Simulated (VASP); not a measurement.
# Pb (Fm-3m) in VASP: relaxation of cell and atoms with PBEsol

Aim: the relaxation of cell and atoms of Pb with PBEsol.

Program: VASP 6.6.1. These are calculated values, not measurements. Logs are shortened: lines on timing, memory, paths and dates and some standing lists are left out, and cuts for length are marked.

### 1 The cell of the first run

The structure is cubic, space group Fm-3m (No. 225). The conventional cell has a = 4.950 Å, b = 4.950 Å, c = 4.950 Å, α = 90.00°, β = 90.00°, γ = 90.00°. Within 4.6 Å of Pb (site symmetry m-3m) lie 12 Pb at 3.50 Å.

### 2 Relaxation of cell and atoms, PBEsol

Input file INCAR:

```
PREC = Accurate
ENCUT = 500
EDIFF = 1E-7
ISMEAR = -1
SIGMA = 0.05
LREAL = False
LASPH = True
NELM = 120
ALGO = Normal
ISIF = 3
LWAVE = False
LCHARG = False
GGA = PS
IBRION = 2
NSW = 80
EDIFFG = -0.01
GGA_COMPAT = False
NELMIN = 4
```

Input file KPOINTS:

```
Automatic mesh
0
Gamma
  13 13 13
```

Input file POSCAR:

```
Pb
1.0
    0.0000000000      2.4752500000      2.4752500000
    2.4752500000      0.0000000000      2.4752500000
    2.4752500000      2.4752500000      0.0000000000
Pb
1
Direct
    0.0000000000      0.0000000000      0.0000000000
```

Potentials or basis: VASP PAW PBE potentials, release 64 (Pb_d).

The run is started by

```console
$ cat potpaw_PBE.64/Pb_d/POTCAR > POTCAR
$ mpirun -np 1 vasp_std > vasp.out
```

OUTCAR:

```text
PREC = Accurate
   ENCUT = 500
   EDIFF = 1E-7
   ISMEAR = -1
   LREAL = False
   LASPH = True
   NELM = 120
   ISIF = 3
   GGA = PS
   IBRION = 2
   NSW = 80
   EDIFFG = -0.01
   NELMIN = 4

 ion  position               nearest neighbor table
   1  0.000  0.000  0.000-

  LATTYP: Found a face centered cubic cell.
 ALAT       =     4.9505000000

  Lattice vectors:

 A1 = (   0.0000000000,   2.4752500000,   2.4752500000)
 A2 = (   2.4752500000,   0.0000000000,   2.4752500000)
 A3 = (   2.4752500000,   2.4752500000,   0.0000000000)

Analysis of symmetry for initial positions (statically):
=====================================================================
 Subroutine PRICEL returns:
 Original cell was already a primitive cell.

 Routine SETGRP: Setting up the symmetry group for a
 face centered cubic supercell.

 Subroutine GETGRP returns: Found 48 space group operations
 (whereof 48 operations were pure point group operations)
 out of a pool of 48 trial point group operations.

The static configuration has the point symmetry O_h .

Analysis of symmetry for dynamics (positions and initial velocities):
=====================================================================
 Subroutine PRICEL returns:
 Original cell was already a primitive cell.

 Routine SETGRP: Setting up the symmetry group for a
 face centered cubic supercell.

 Subroutine GETGRP returns: Found 48 space group operations
 (whereof 48 operations were pure point group operations)
 out of a pool of 48 trial point group operations.

The dynamic configuration has the point symmetry O_h .

 Subroutine INISYM returns: Found 48 space group operations
 (whereof 48 operations are pure point group operations),
 and found     1 'primitive' translations

----------------------------------------------------------------------------------------

                                     Primitive cell

  volume of cell :      30.3310

  direct lattice vectors                    reciprocal lattice vectors
     0.000000000  2.475250000  2.475250000    -0.201999798  0.201999798  0.201999798
     2.475250000  0.000000000  2.475250000     0.201999798 -0.201999798  0.201999798
     2.475250000  2.475250000  0.000000000     0.201999798  0.201999798 -0.201999798

  length of vectors
     3.500532120  3.500532120  3.500532120     0.349873913  0.349873913  0.349873913

  position of ions in fractional coordinates (direct lattice)
     0.000000000  0.000000000  0.000000000

  ion indices of the primitive-cell ions
   primitive index   ion index
                 1           1

----------------------------------------------------------------------------------------

 KPOINTS: Automatic mesh

Automatic generation of k-mesh.
 Grid dimensions read from file:
 generate k-points for:   13   13   13

 Generating k-lattice:

  Cartesian coordinates                     Fractional coordinates (reciprocal lattice)
    -0.015538446  0.015538446  0.015538446     0.076923077  0.000000000  0.000000000
     0.015538446 -0.015538446  0.015538446     0.000000000  0.076923077  0.000000000
     0.015538446  0.015538446 -0.015538446     0.000000000  0.000000000  0.076923077

  Length of vectors
     0.026913378  0.026913378  0.026913378

  Shift w.r.t. Gamma in fractional coordinates (k-lattice)
     0.000000000  0.000000000  0.000000000

 Subroutine IBZKPT returns following result:
 ===========================================

 Found     84 irreducible k-points:

 Following reciprocal coordinates:
            Coordinates               Weight
  0.000000  0.000000  0.000000      1.000000
  0.076923  0.000000  0.000000      8.000000
  0.153846  0.000000  0.000000      8.000000
  0.230769  0.000000  0.000000      8.000000
  0.307692  0.000000  0.000000      8.000000
  0.384615  0.000000  0.000000      8.000000
[... 16 lines left out ...]
  0.384615  0.153846  0.000000     24.000000
  0.461538  0.153846  0.000000     24.000000
 [... further k-points ...]
   k-points           NKPTS =     84   k-points in BZ     NKDIM =     84   number of bands    NBANDS=     11
   number of dos      NEDOS =    301   number of ions     NIONS =      1
   total plane-waves  NPLWV =  21952
   dimension x,y,z NGX =    28 NGY =   28 NGZ =   28
   dimension x,y,z NGXF=    56 NGYF=   56 NGZF=   56
   ions per type =               1
   NGX,Y,Z   is equivalent  to a cutoff of  13.30, 13.30, 13.30 a.u.
   NGXF,Y,Z  is equivalent  to a cutoff of  26.60, 26.60, 26.60 a.u.
 SYSTEM =  unknown system
   PREC   = accura    normal or accurate (medium, high low for compatibility)
   ISTART =      0    job   : 0-new  1-cont  2-samecut
   ICHARG =      2    charge: 1-file 2-atom 10-const
   ISPIN  =      1    spin polarized calculation?
   LNONCOLLINEAR =      F non collinear calculations
   LSORBIT =      F    spin-orbit coupling
   LASPH  =      T    aspherical Exc in radial PAW
   ENCUT  =  500.0 eV  36.75 Ry    6.06 a.u.   6.38  6.38  6.38*2*pi/ulx,y,z
   NELM   =    120;   NELMIN=  4; NELMDL= -5     # of ELM steps
   EDIFF  = 0.1E-06   stopping-criterion for ELM
   LREAL  =      F    real-space projection
   EDIFFG = -.1E-01   stopping-criterion for IOM
   NSW    =     80    number of steps for IOM
   IBRION =      2    ionic relax: 0-MD 1-quasi-New 2-CG
   NFREE  =      1    steps in history (QN), initial steepest desc. (CG)
   ISIF   =      3    stress and relaxation
   ISYM   =      2    0-nonsym 1-usesym 2-fastsym
   POTIM  = 0.5000    time-step for ionic-motion
   TEBEG  =    0.0;   TEEND  =   0.0 temperature during run
   PSTRESS=    0.0 pullay stress
   NELECT =      14.0000    total number of electrons
   NUPDOWN=      -1.0000    fix difference up-down
   EMIN   =  10.00;   EMAX   =-10.00  energy-range for DOS
   EFERMI =   0.00;   METHOD = LEGACY
   ISMEAR =    -1;   SIGMA  =   0.05  broadening in eV -4-tet -1-fermi 0-gaus
   EFERMI_NEDOS =   21; number of points for ismear=-14 and -15
   IALGO  =     38    algorithm
   IMIX   =      4    mixing-type and parameters
     AMIX     =   0.40;   BMIX     =  1.00
     AMIX_MAG =   1.60;   BMIX_MAG =  1.00
  volume/ion in A,a.u.               =      30.33       204.68
  Fermi-wavevector in a.u.,A,eV,Ry     =   1.265188  2.390859 21.778859  1.600701
  Thomas-Fermi vector in A             =   2.398454
   LORBIT       =      0    0 simple, 1 ext, 2 COOP (PROOUT), +10 PAW based schemes
   GGA     = PS    functional components
   LHFCALC =     F    Hartree Fock is set to
   AEXX    =    0.0000 exact exchange contribution
   IVDW    =     0    specifies the selected vdW correction
   LEPSILON=     F    determine dielectric tensor
   LRPA    =     F    only Hartree local field effects (RPA)
 conjugate gradient relaxation of ions
 non-spin polarized calculation
  energy-cutoff  :      500.00
  volume of cell :       30.33
 maximum number of plane-waves:       787
 NGX is ok and might be reduce to    28

--------------------------------------- Ionic step        1  -------------------------------------------

 number of electron      13.9999999 magnetization

 Free energy of the ion-electron system (eV)
  ---------------------------------------------------
  ext. energy  EPLUGINS =         0.00000000
  ---------------------------------------------------
  free energy    TOTEN  =        -3.99894973 eV

  energy without entropy =       -3.99391366  energy(sigma->0) =       -3.99643170

------------------------ aborting loop because EDIFF is reached ----------------------------------------

  FORCE on cell =-STRESS in cart. coord.  units (eV):
  Direction    XX          YY          ZZ          XY          YZ          ZX
  --------------------------------------------------------------------------------------
  -------------------------------------------------------------------------------------
  Total       -0.1039429     -0.1039429     -0.1039429      0.0000000      0.0000000      0.0000000
  in kB       -5.4905789     -5.4905789     -5.4905789      0.0000000      0.0000000      0.0000000
  external PRESSURE =      -5.4905789 kB  Pullay stress =       0.0000000 kB
[... 55 lines left out ...]
  energy  without entropy=       -3.9946145662  energy(sigma->0) =       -3.99707115

--------------------------------------- Ionic step        3  -------------------------------------------

 number of electron      13.9999999 magnetization

 Free energy of the ion-electron system (eV)
  ---------------------------------------------------
  ext. energy  EPLUGINS =         0.00000000
  ---------------------------------------------------
  free energy    TOTEN  =        -3.99957001 eV

  energy without entropy =       -3.99463274  energy(sigma->0) =       -3.99710138

 E-fermi :   7.3061     XC(G=0): -10.3972

 val. band max:        7.2801426641   @ k =  -0.2308   0.1538   0.0000
 cond. band min:       7.3596775756   @ k =   0.3846   0.2308   0.0769
 fundamental gap:      0.0795349115
 Fermi energy:         7.3060554238

 k-point     1 :       0.0000    0.0000    0.0000
  band No.  band energies     occupation
      1      -9.7640      2.00000
      2      -9.7640      2.00000
      3      -9.7640      2.00000
      4      -9.6174      2.00000
      5      -9.6174      2.00000
      6      -4.6165      2.00000
      7      14.7352      0.00000
      8      14.7352      0.00000
      9      14.7352      0.00000
     10      17.0029      0.00000
     11      18.6965      0.00000
[... 309 lines left out ...]
 k-point    24 :       0.4615    0.1538    0.0000
  band No.  band energies     occupation
      1      -9.8004      2.00000
      2      -9.7287      2.00000
      3      -9.6885      2.00000
      4      -9.5579      2.00000
      5      -9.4742      2.00000
      6      -1.2041      2.00000
      7       4.3263      2.00000
      8      10.5076      0.00000
      9      11.6190      0.00000
     10      14.9314      0.00000
     11      19.5343      0.00000

 [... further k-points ...]
[... 5 lines left out ...]
  --------------------------------------------------------------------------------------
  -------------------------------------------------------------------------------------
  Total        0.0003874      0.0003874      0.0003874     -0.0000000     -0.0000000     -0.0000000
  in kB        0.0207075      0.0207075      0.0207075     -0.0000000     -0.0000000     -0.0000000
  external PRESSURE =       0.0207075 kB  Pullay stress =       0.0000000 kB
[... 16 lines left out ...]
  FREE ENERGIE OF THE ION-ELECTRON SYSTEM (eV)
  ---------------------------------------------------
  free  energy   TOTEN  =        -3.9995700057 eV

  energy  without entropy=       -3.9946327446  energy(sigma->0) =       -3.99710138

 reached required accuracy - stopping structural energy minimisation
```

Wall time 36 s (1 thread of Intel Xeon (Emerald Rapids), shared host); peak memory 0.18 GiB.

What came out:

| Property | Result |
| --- | --- |
| Free energy | -3.9996 eV |
| Relaxed volume | 29.97 Å³/atom |
| Relaxed cell | a = 3.487 Å, b = 3.487 Å, c = 3.487 Å, α = 60.00°, β = 60.00°, γ = 60.00° |
| Space group after relaxing (to 0.1 Å) | Fm-3m (No. 225) |
| Energy gained by relaxing | 0.6 meV/atom |
| Ionic steps | 3 |
| Pressure after relaxing | 0.0 GPa |
| Band gap on the k mesh | zero (bands 7 and 8 overlap by 9.21 eV) |

The path:
| step | energy change (eV) | largest force (eV/Å) | pressure (GPa) | volume (Å³) |
| --- | --- | --- | --- | --- |
| 1 | 0.0000 | 0.0000 | -0.55 | 30.33 |
| 2 | -0.0006 | 0.0000 | 0.15 | 29.88 |
| 3 | -0.0006 | 0.0000 | 0.00 | 29.97 |

Final structure:
```
Pb
1.0
     0.00000    2.46542    2.46542
     2.46542    0.00000    2.46542
     2.46542    2.46542    0.00000
Pb
1
Direct
  0.00000 0.00000 0.00000
```

Caveat: the PAW data sets were made with another functional, which shifts forces and pressure a little; spin-orbit coupling is left out, which moves the levels of the heavy elements.

The gap in the log of VASP goes by the Fermi energy; the results here count the filled bands.